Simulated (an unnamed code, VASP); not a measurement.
# BAs: VASP beside the unnamed code

The input POSCAR:

```
BAs
1.0
    0.0000000000      2.3424451500      2.3424451500
    2.3424451500      0.0000000000      2.3424451500
    2.3424451500      2.3424451500      0.0000000000
B As
1 1
Direct
    0.0000000000      0.0000000000      0.0000000000
    0.2500000000      0.2500000000      0.2500000000
```

The input INCAR.step1:

```
SYSTEM = BAs
  PREC = Accurate
  ENCUT = 520
  ISMEAR = -1
  SIGMA = 0.02
  LREAL = .False.
  LASPH = .True.
  NELM = 100
  GGA = PE
  ALGO = Normal
  EDIFF = 1E-4
  LWAVE = .True.
  LCHARG = .False.
```

Contents of INCAR.step2:

```
SYSTEM = BAs
  PREC = Accurate
  ENCUT = 520
  EDIFF = 1E-6
  ISMEAR = -1
  SIGMA = 0.02
  LREAL = .False.
  LASPH = .True.
  NELM = 100
  ALGO = Normal
  ISIF = 2
  LWAVE = .False.
  LCHARG = .False.
  METAGGA = R2SCAN
  LMIXTAU = .True.
  IBRION = 2
  NSW = 50
  EDIFFG = -0.01
  ISTART = 1
```

Contents of KPOINTS:

```
regular mesh
0
Gamma
  10 10 10
  0 0 0
```

Input for the unnamed code:

```yaml
crystal:
  lattice:
    - [0.0, 2.34244515, 2.34244515]
    - [2.34244515, 0.0, 2.34244515]
    - [2.34244515, 2.34244515, 0.0]
  atoms:
    - { symbol: B, position: [0.0, 0.0, 0.0] }
    - { symbol: As, position: [0.25, 0.25, 0.25] }
  symmetry: { tolerance: 0.0003 }
hamiltonian:
  xc: r2scan
  pseudopotentials: { kind: paw, paw: { folder: soft_1 } }
basis:
  ecutwfc: 500
magnetization:
  spin_polarized: false
scf:
  occupations: { method: fermi_dirac, width: 0.02 }
kpoints:
  mp_grid: { grid: [10, 10, 10], shift: [0, 0, 0] }
  band_path:
    path:
      - [0.0, 0.0, 0.0]
      - [-0.5, -0.5, 0.0]
      - [-0.375, -0.375, 0.25]
      - [-0.375, 0.0, 0.375]
      - [0.0, 0.0, 0.0]
      - [0.0, 0.0, 0.5]
      - [-0.5, -0.25, 0.25]
      - [-0.5, -0.5, 0.0]
    npoints: 10
output:
  forces: true
  stress: true
  eigenvalues: true
  write_potential: true
  elf: true
  volumetric_format: npy
  dos: { e_range: [-12, 8], de: 0.05 }
relax:
  max_steps: 30
```

Alike in both runs: task relaxation of the atoms; functional r2SCAN; k mesh 10 × 10 × 10; occupations fermi-dirac, width 0.02 eV; no spin polarisation.

|  | VASP | unnamed code |
| --- | --- | --- |
| version | VASP 6.6.1 | unnamed code |
| potentials or method | VASP PAW PBE potentials, release 64 (B, As) | PAW plane waves |
| plane-wave cutoff (eV) | 520 | 500 |
| valence electrons in the cell | 8 | 18 |

```csv
,VASP,unnamed code,unnamed code less VASP
"gap on the k mesh at the Fermi level, each at its own relaxed structure (eV)",1.31,1.31,+0.002
```

VASP's potentials were made for PBE, not for r2SCAN. VASP's potentials hold 8 valence electrons a cell and the unnamed code's 18, so a difference there can come from the potentials and not from the codes. The unnamed code's warnings: stress scf threshold loose.

Noted on VASP's run: the relaxation stopped at its first step, so nothing moved.

Run times:

|  | VASP | unnamed code |
| --- | --- | --- |
| wall time | not given | 5 s |
| run on | 1 core | 2 threads |
| processor | Intel Xeon 6975P-C (Granite Rapids) | Arm Neoverse V1 |
| launch command | `mpirun -np 1 vasp_std > vasp.out` | `dft run input.yaml --threads 2 --pin off --max-ram 5632MiB --backend cpu --events-out ev --progress --plain --runs-dir out` |

Each run was timed once on a shared host, so it is rough. The unnamed code's time covers its whole relaxation. The unnamed code was a development build.
